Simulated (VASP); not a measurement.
Set up this calculation in VASP 6.6.1, as the native input.

```
Task                   : relaxation of cell and atoms
Functional             : PBE
Potentials or basis    : VASP PAW PBE potentials, release 64 (Sn_d)
Cutoff                 : 600 eV
k mesh                 : 16 × 16 × 9
Occupations            : fermi-dirac, width 0.08 eV
Spin                   : no spin polarisation
Target pressure        : 180 GPa
Dipole correction      : no
Further INCAR settings : ALGO = Normal; EDIFF = 1e-07; IBRION = 2; EDIFFG = -0.005; NSW = 32; ISIF = 3
```

The structure of Sn lies in POSCAR:

```
Sn
1.0
    2.6952710388      0.0000000000      0.0000000000
   -1.3476355194      2.3341731897      0.0000000000
    0.0000000000      0.0000000000      4.3652952648
Sn
2
Direct
    0.3333333333      0.6666666667      0.2500000000
    0.6666666667      0.3333333333      0.7500000000
```

This isn't the form of Sn at room conditions, which is tetragonal (white tin).

These files were run (other wordings do the same):

INCAR

```
SYSTEM = Sn
PREC     = Accurate       ! precision mode
ENCUT    = 600            ! plane-wave cutoff, eV
EDIFF    = 1E-7           ! SCF threshold, eV
ISMEAR   = -1             ! smearing method
SIGMA    = 0.08           ! smearing width, eV
LREAL    = .False.        ! projectors in reciprocal space
LASPH    = .True.         ! aspherical terms in the spheres
NELM     = 80             ! most SCF steps
ALGO     = Normal         ! electronic algorithm
ISIF     = 3              ! what is computed and relaxed
LWAVE    = .False.        ! write WAVECAR
LCHARG   = .False.        ! write CHGCAR
GGA      = PE             ! functional
IBRION   = 2              ! ionic algorithm
NSW      = 32             ! ionic steps
EDIFFG   = -0.005         ! ionic threshold
PSTRESS  = 1800.0
```

KPOINTS

```
Automatic mesh
0
Gamma
  16 16 9
  0 0 0
```

Potentials or basis: VASP PAW PBE potentials, release 64 (Sn_d).

Command:

```sh
$ cat potpaw_PBE.64/Sn_d/POTCAR > POTCAR
$ mpirun -np 1 vasp_std > vasp.out
```

Results of the run:

The relaxed volume is 13.74 Å³/atom. The relaxed cell is a = 2.696 Å, b = 2.696 Å, c = 4.366 Å, α = 90.00°, β = 90.00°, γ = 120.00°, the space group after relaxing (to 0.1 Å) is P6_3/mmc (No. 194) and the energy change on relaxing (the run minimises the enthalpy) is -4.8 meV/atom. The ionic steps are 8 and the pressure after relaxing is 180.0 GPa. The band gap on the k mesh is zero (bands 14 and 15 overlap by 13.61 eV).

Caveat: the cell is relaxed towards a set pressure, so the run minimises the enthalpy, not the energy; spin-orbit coupling is left out, which moves the levels of the heavy elements.

It took 90 s on 1 thread of Intel(R) Xeon(R) 6975P-C (Granite Rapids), with other jobs on the host, peak memory 0.21 GiB.
